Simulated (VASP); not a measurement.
Set up this calculation in VASP 6.6.1, as the native input.

```
Task                   : single point
Functional             : PBE
Potentials or basis    : VASP PAW PBE potentials, release 64 (S, W_sv)
Cutoff                 : 400 eV
k mesh                 : 6 × 6 × 1
Occupations            : gaussian, width 0.01 eV
Spin                   : no spin polarisation
Dipole correction      : yes
Further INCAR settings : ALGO = Normal; EDIFF = 1e-06; NBANDS = 20; NELMDL = -8
```

The structure of WS2 lies in POSCAR:

```
WS2
1.0
    3.1800000000      0.0000000000      0.0000000000
   -1.5900000000      2.7539607840      0.0000000000
    0.0000000000      0.0000000000     19.2726227360
S W
2 1
Direct
    0.3333333333      0.6666666667      0.4183395333
    0.3333333333      0.6666666667      0.5816604667
    0.6666666667      0.3333333333      0.5000000000
```

The input as run:

INCAR

```
SYSTEM = WS2
  PREC = Accurate
  ENCUT = 400
  EDIFF = 1E-6
  ISMEAR = 0
  SIGMA = 0.01
  LREAL = .False.
  LASPH = .True.
  NELM = 120
  ALGO = Normal
  ISIF = 2
  LWAVE = .False.
  LCHARG = .False.
  LDIPOL = .True.
  IDIPOL = 3
  DIPOL = 0.5 0.5 0.500
  GGA = PE
  NBANDS = 20
  GGA_COMPAT = .False.
  NELMDL = -8
```

KPOINTS

```
regular mesh
0
Gamma
  6 6 1
  0 0 0
```

Potentials or basis: VASP PAW PBE potentials, release 64 (S, W_sv).

Command:

```console
$ cat potpaw_PBE.64/S/POTCAR potpaw_PBE.64/W_sv/POTCAR > POTCAR
$ mpirun -np 1 vasp_std > vasp.out
```

Results of the run:

```yaml
Largest_force: 0.008 eV/Å
Band_gap_on_the_k_mesh: 1.84 eV, direct
```

Caveat: spin-orbit coupling is left out, which moves the levels of the heavy elements.

It took 22 s on 1 thread of AMD EPYC 9R45 96-Core Processor (Zen 5), on a shared host, peak memory 0.21 GiB.
